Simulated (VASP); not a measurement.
A run of VASP 6.6.1 is set up as follows.

INCAR

```
SYSTEM = CdH
PREC     = Accurate       ! precision mode
ENCUT    = 600            ! plane-wave cutoff, eV
EDIFF    = 1E-6           ! SCF threshold, eV
ISMEAR   = 0              ! smearing method
SIGMA    = 0.1            ! smearing width, eV
LREAL    = .False.        ! projectors in reciprocal space
LASPH    = .True.         ! aspherical terms in the spheres
NELM     = 100            ! most SCF steps
ALGO     = Fast           ! electronic algorithm
ISIF     = 3              ! what is computed and relaxed
LWAVE    = .False.        ! write WAVECAR
LCHARG   = .False.        ! write CHGCAR
GGA      = PE             ! functional
IBRION   = 2              ! ionic algorithm
NSW      = 90             ! ionic steps
EDIFFG   = -0.0325        ! ionic threshold
```

The input KPOINTS:

```
regular mesh
0
Gamma
  6 6 6
  0 0 0
```

Contents of POSCAR:

```
CdH
1.0
    1.6674371814      0.9626953055      2.3955649839
   -1.6674371814      0.9626953055      2.3955649839
    0.0000000000     -1.9253906110      2.3955649839
Cd H
1 1
Direct
    0.0000000000      0.0000000000      0.0000000000
    0.5000000000      0.5000000000      0.5000000000
```

Potentials or basis: VASP PAW PBE potentials, release 64 (Cd, H).

The run is started by

```console
$ cat potpaw_PBE.64/Cd/POTCAR potpaw_PBE.64/H/POTCAR > POTCAR
$ mpirun -np 1 vasp_std > vasp.out
```

(1) Estimate the relaxed volume.

(2) Predict the relaxed cell.

## Answers

(1) 13.86 Å³/atom.

(2) a = 3.149 Å, b = 3.149 Å, c = 3.149 Å, α = 72.70°, β = 72.70°, γ = 72.70°.

Caveat: the k points lie up to 0.36 Å⁻¹ apart in the final cell, too coarse for converged energies and pressures of a metal; the volume moved by over 15 % at a fixed basis, so the end points are rough; an odd number of electrons without spin polarisation forces a metal; a magnetic or distorted state may lie lower.

Time and hardware: the PBE cell relaxation behind this (2 atoms in its input) needed 2.1 min on one MPI rank of virtual AMD Turin. The host was shared, so the time is rough.
